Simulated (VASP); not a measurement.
# Te2W in VASP: single point with PBEsol+D3(BJ)

Aim: the single point of Te2W with PBEsol+D3(BJ).

All numbers are computed with VASP 6.6.1; they aren't measurements. Logs are shortened: lines on timing, memory, paths and dates and some standing lists are left out, and cuts for length are marked.

## (1) The cell of the first run

The cell holds a slab with vacuum, 3 atoms: a = 3.450 Å, b = 3.450 Å, c = 24.300 Å, α = 90.00°, β = 90.00°, γ = 120.00°.

## (2) Single point, PBEsol+D3(BJ)

Input file INCAR:

```
SYSTEM = Te2W
PREC = Accurate
ENCUT = 400
EDIFF = 1E-6
ISMEAR = 0
SIGMA = 0.04
LREAL = .False.
LASPH = .True.
NELM = 120
ALGO = Normal
ISIF = 2
LWAVE = .False.
LCHARG = .False.
LDIPOL = .True.
IDIPOL = 3
DIPOL = 0.5 0.5 0.390
GGA = PS
IVDW = 12
NBANDS = 20
GGA_COMPAT = .False.
NELMDL = -8
```

Input file KPOINTS:

```
Automatic mesh
0
Gamma
  12 12 1
  0 0 0
```

Input file POSCAR:

```
Te2W
1.0
    3.4500124353      0.0000000000      0.0000000000
   -1.7250062177      2.9877984124      0.0000000000
    0.0000000000      0.0000000000     24.3000000000
Te W
2 1
Direct
    0.6666666667      0.3333333333      0.3154142669
    0.6666666667      0.3333333333      0.4655850437
    0.3333333333      0.6666666667      0.3903590167
```

Potentials or basis: VASP PAW PBE potentials, release 64 (Te, W_sv).

The run is started by

```sh
cat potpaw_PBE.64/Te/POTCAR potpaw_PBE.64/W_sv/POTCAR > POTCAR
mpirun -np 1 vasp_std > vasp.out
```

OUTCAR:

```text
SYSTEM = Te2W
   PREC = Accurate
   ENCUT = 400
   EDIFF = 1E-6
   ISMEAR = 0
   LREAL = .False.
   LASPH = .True.
   NELM = 120
   ISIF = 2
   GGA = PS
   IVDW = 12
   NELMDL = -8
 IVDW          = 12

 ion  position               nearest neighbor table
   1  0.667  0.333  0.315-   3 2.70   3 2.70   3 2.70   2 3.65
   2  0.667  0.333  0.466-   3 2.70   3 2.70   3 2.70   1 3.65
   3  0.333  0.667  0.390-   1 2.70   1 2.70   1 2.70   2 2.70   2 2.70   2 2.70

  LATTYP: Found a hexagonal cell.
 ALAT       =     3.4500124353
 C/A-ratio  =     7.0434528732

  Lattice vectors:

 A1 = (   3.4500124353,   0.0000000000,   0.0000000000)
 A2 = (  -1.7250062177,   2.9877984124,   0.0000000000)
 A3 = (   0.0000000000,   0.0000000000,  24.3000000000)

Analysis of symmetry for initial positions (statically):
=====================================================================
 Subroutine PRICEL returns:
 Original cell was already a primitive cell.

 Routine SETGRP: Setting up the symmetry group for a
 hexagonal supercell.

 Subroutine GETGRP returns: Found  6 space group operations
 (whereof  6 operations were pure point group operations)
 out of a pool of 24 trial point group operations.

The static configuration has the point symmetry C_3v.

Analysis of symmetry for dynamics (positions and initial velocities):
=====================================================================
 Subroutine PRICEL returns:
 Original cell was already a primitive cell.

 Routine SETGRP: Setting up the symmetry group for a
 hexagonal supercell.

 Subroutine GETGRP returns: Found  6 space group operations
 (whereof  6 operations were pure point group operations)
 out of a pool of 24 trial point group operations.

The dynamic configuration has the point symmetry C_3v.

 Subroutine INISYM returns: Found  6 space group operations
 (whereof  6 operations are pure point group operations),
 and found     1 'primitive' translations

----------------------------------------------------------------------------------------

                                     Primitive cell

  volume of cell :     250.4830

  direct lattice vectors                    reciprocal lattice vectors
     3.450012435  0.000000000  0.000000000     0.289854028  0.167347301  0.000000000
    -1.725006218  2.987798412  0.000000000     0.000000000  0.334694602  0.000000000
     0.000000000  0.000000000 24.300000000     0.000000000  0.000000000  0.041152263

  length of vectors
     3.450012435  3.450012435 24.300000000     0.334694602  0.334694602  0.041152263

  position of ions in fractional coordinates (direct lattice)
     0.666666667  0.333333333  0.315414267
     0.666666667  0.333333333  0.465585044
     0.333333333  0.666666667  0.390359017

  ion indices of the primitive-cell ions
   primitive index   ion index
                 1           1
                 2           2
                 3           3

----------------------------------------------------------------------------------------

 KPOINTS: Automatic mesh

Automatic generation of k-mesh.
 Grid dimensions read from file:
 generate k-points for:   12   12    1

 Generating k-lattice:

  Cartesian coordinates                     Fractional coordinates (reciprocal lattice)
     0.024154502  0.013945608  0.000000000     0.083333333  0.000000000  0.000000000
     0.000000000  0.027891217  0.000000000     0.000000000  0.083333333  0.000000000
     0.000000000  0.000000000  0.041152263     0.000000000  0.000000000  1.000000000

  Length of vectors
     0.027891217  0.027891217  0.041152263

  Shift w.r.t. Gamma in fractional coordinates (k-lattice)
     0.000000000  0.000000000  0.000000000

 Subroutine IBZKPT returns following result:
 ===========================================

 Found     19 irreducible k-points:

 Following reciprocal coordinates:
            Coordinates               Weight
  0.000000  0.000000  0.000000      1.000000
  0.083333 -0.000000  0.000000      6.000000
  0.166667  0.000000  0.000000      6.000000
  0.250000  0.000000  0.000000      6.000000
  0.333333  0.000000  0.000000      6.000000
  0.416667  0.000000  0.000000      6.000000
[... 11 lines left out ...]
  0.333333  0.250000  0.000000     12.000000
  0.333333  0.333333  0.000000      2.000000
   k-points           NKPTS =     19   k-points in BZ     NKDIM =     19   number of bands    NBANDS=     20
   number of dos      NEDOS =    301   number of ions     NIONS =      3
   total plane-waves  NPLWV =  92160
   dimension x,y,z NGX =    24 NGY =   24 NGZ =  160
   dimension x,y,z NGXF=    48 NGYF=   48 NGZF=  320
   ions per type =               2   1
   NGX,Y,Z   is equivalent  to a cutoff of  11.56, 11.56, 10.95 a.u.
   NGXF,Y,Z  is equivalent  to a cutoff of  23.13, 23.13, 21.89 a.u.
 SYSTEM =  Te2W
   PREC   = accura    normal or accurate (medium, high low for compatibility)
   ISTART =      0    job   : 0-new  1-cont  2-samecut
   ICHARG =      2    charge: 1-file 2-atom 10-const
   ISPIN  =      1    spin polarized calculation?
   LNONCOLLINEAR =      F non collinear calculations
   LSORBIT =      F    spin-orbit coupling
   LASPH  =      T    aspherical Exc in radial PAW
   ENCUT  =  400.0 eV  29.40 Ry    5.42 a.u.   5.63  5.63 39.63*2*pi/ulx,y,z
   NELM   =    120;   NELMIN=  2; NELMDL= -8     # of ELM steps
   EDIFF  = 0.1E-05   stopping-criterion for ELM
   LREAL  =      F    real-space projection
   EDIFFG = 0.1E-04   stopping-criterion for IOM
   NSW    =      0    number of steps for IOM
   IBRION =     -1    ionic relax: 0-MD 1-quasi-New 2-CG
   NFREE  =      0    steps in history (QN), initial steepest desc. (CG)
   ISIF   =      2    stress and relaxation
   ISYM   =      2    0-nonsym 1-usesym 2-fastsym
   POTIM  = 0.5000    time-step for ionic-motion
   TEBEG  =    0.0;   TEEND  =   0.0 temperature during run
   PSTRESS=    0.0 pullay stress
   NELECT =      26.0000    total number of electrons
   NUPDOWN=      -1.0000    fix difference up-down
   EMIN   =  10.00;   EMAX   =-10.00  energy-range for DOS
   EFERMI =   0.00;   METHOD = LEGACY
   ISMEAR =     0;   SIGMA  =   0.04  broadening in eV -4-tet -1-fermi 0-gaus
   EFERMI_NEDOS =   21; number of points for ismear=-14 and -15
   IALGO  =     38    algorithm
   IMIX   =      4    mixing-type and parameters
     AMIX     =   0.40;   BMIX     =  1.00
     AMIX_MAG =   1.60;   BMIX_MAG =  1.00
  volume/ion in A,a.u.               =      83.49       563.45
  Fermi-wavevector in a.u.,A,eV,Ry     =   0.769378  1.453914  8.053871  0.591943
  Thomas-Fermi vector in A             =   1.870354
   LORBIT       =      0    0 simple, 1 ext, 2 COOP (PROOUT), +10 PAW based schemes
   GGA     = PS    functional components
   LHFCALC =     F    Hartree Fock is set to
   AEXX    =    0.0000 exact exchange contribution
   IVDW    =    12    specifies the selected vdW correction
   LEPSILON=     F    determine dielectric tensor
   LRPA    =     F    only Hartree local field effects (RPA)
 non-spin polarized calculation
 Gauss-broadening in eV      SIGMA  =   0.04
  energy-cutoff  :      400.00
  volume of cell :      250.48
 maximum number of plane-waves:      4591
 NGX is ok and might be reduce to    24
   NGX = 11   NGY = 11   NGZ = 79

 dipolmoment           0.000000      0.000000      0.000133 electrons x Angstroem

 number of electron      26.0000000 magnetization

 dipolmoment           0.000000      0.000000     -0.000495 electrons x Angstroem

 Free energy of the ion-electron system (eV)
  ---------------------------------------------------
  ext. energy  EPLUGINS =         0.00000000
  ---------------------------------------------------
  free energy    TOTEN  =       -21.02169836 eV

  energy without entropy =      -21.02169836  energy(sigma->0) =      -21.02169836

 E-fermi :  -0.7467     XC(G=0):  -3.5752

 val. band max:       -0.9797712107   @ k =   0.3333   0.3333   0.0000
 cond. band min:       0.3389133783   @ k =   0.1667   0.1667   0.0000
 fundamental gap:      1.3186845890
 Fermi energy:        -0.7467364241

 k-point     1 :       0.0000    0.0000    0.0000
  band No.  band energies     occupation
      1     -74.7571      2.00000
      2     -39.0334      2.00000
      3     -38.9156      2.00000
      4     -38.9156      2.00000
      5     -14.3528      2.00000
      6     -13.1617      2.00000
[... 12 lines left out ...]
     19       3.3771      0.00000
     20       3.9027      0.00000

 k-point     2 :       0.0833   -0.0000    0.0000
  band No.  band energies     occupation
      1     -74.7568      2.00000
      2     -39.0315      2.00000
      3     -38.9250      2.00000
      4     -38.9178      2.00000
      5     -14.2406      2.00000
      6     -13.0872      2.00000
[... 12 lines left out ...]
     19       3.5049      0.00000
     20       4.0425      0.00000

 k-point     3 :       0.1667    0.0000    0.0000
  band No.  band energies     occupation
      1     -74.7559      2.00000
      2     -39.0263      2.00000
      3     -38.9504      2.00000
      4     -38.9239      2.00000
      5     -13.9131      2.00000
      6     -12.8704      2.00000
[... 12 lines left out ...]
     19       3.8699      0.00000
     20       4.3822      0.00000

 k-point     4 :       0.2500    0.0000    0.0000
  band No.  band energies     occupation
      1     -74.7546      2.00000
      2     -39.0192      2.00000
      3     -38.9850      2.00000
      4     -38.9321      2.00000
      5     -13.4010      2.00000
      6     -12.5342      2.00000
[... 314 lines left out ...]
 k-point    18 :       0.3333    0.2500    0.0000
  band No.  band energies     occupation
      1     -74.7516      2.00000
      2     -39.0297      2.00000
      3     -39.0023      2.00000
      4     -38.9881      2.00000
      5     -11.6319      2.00000
      6     -11.4238      2.00000
[... 12 lines left out ...]
     19       4.7824      0.00000
     20       6.0510      0.00000

 k-point    19 :       0.3333    0.3333    0.0000
  band No.  band energies     occupation
      1     -74.7514      2.00000
      2     -39.0192      2.00000
      3     -39.0044      2.00000
      4     -39.0013      2.00000
      5     -11.4996      2.00000
      6     -11.3402      2.00000
[... 12 lines left out ...]
     19       4.1826      0.00000
     20       6.1065      0.00000

------------------------ aborting loop because EDIFF is reached ----------------------------------------

 vacuum level on the upper side and lower side of the slab       (xc-potential included)        -0.014        -0.005

 Edisp (eV)   -1.08208

 E8    (eV) :    -0.7791

  FORCE on cell =-STRESS in cart. coord.  units (eV):
  Direction    XX          YY          ZZ          XY          YZ          ZX
  --------------------------------------------------------------------------------------
  -------------------------------------------------------------------------------------
  Total       0.04724     0.04724     0.08737    -0.00000     0.00000    -0.00000
  in kB       0.30215     0.30215     0.55885    -0.00000     0.00000    -0.00000
  external pressure =        0.39 kB  Pullay stress =        0.00 kB

 VOLUME and BASIS-vectors are now :
 -----------------------------------------------------------------------------
  energy-cutoff  :      400.00
  volume of cell :      250.48
      direct lattice vectors                 reciprocal lattice vectors
     3.450012435  0.000000000  0.000000000     0.289854028  0.167347301  0.000000000
    -1.725006218  2.987798412  0.000000000     0.000000000  0.334694602  0.000000000
     0.000000000  0.000000000 24.300000000     0.000000000  0.000000000  0.041152263

 POSITION                                       TOTAL-FORCE (eV/Angst)
 -----------------------------------------------------------------------------------
      1.72501      0.99593      7.66457        -0.000000      0.000000     -0.073116
      1.72501      0.99593     11.31372        -0.000000      0.000000     -0.011989
     -0.00000      1.99187      9.48572         0.000000     -0.000000      0.085106
 -----------------------------------------------------------------------------------
    total drift:                                0.000000     -0.000000      0.000146

  FREE ENERGIE OF THE ION-ELECTRON SYSTEM (eV)
  ---------------------------------------------------
  free  energy   TOTEN  =       -22.1037779138 eV

  energy  without entropy=      -22.1037779138  energy(sigma->0) =      -22.10377791

 vacuum level on the upper side and lower side of the slab         3.725         3.734
```

It took 72 s on 1 thread of Intel Xeon 8481C, shared host; peak memory 0.31 GiB.

Results:

```yaml
Free_energy: -22.1038 eV
Largest_force: 0.085 eV/Å
Band_gap_on_the_k_mesh: 1.32 eV (least direct gap 1.36 eV)
Dispersion_energy_per_atom: -0.361 eV
```

Forces on the atoms (eV/Å):
```
Te   0.000  0.000 -0.073
Te   0.000  0.000 -0.012
W    0.000  0.000  0.085
```

Levels at points of the mesh, in eV from the valence-band top:
```
           k point  band 11  band 12  band 13  band 14  band 15  band 16
(0.00, 0.00, 0.00)    -0.75    -0.75    -0.75     3.43     3.43     3.72
(0.50, 0.00, 0.00)    -1.96    -1.05    -0.29     2.03     2.18     3.13
```

Caveat: the PAW data sets were made with another functional, which shifts forces and pressure a little; spin-orbit coupling is left out, which moves the levels of the heavy elements.
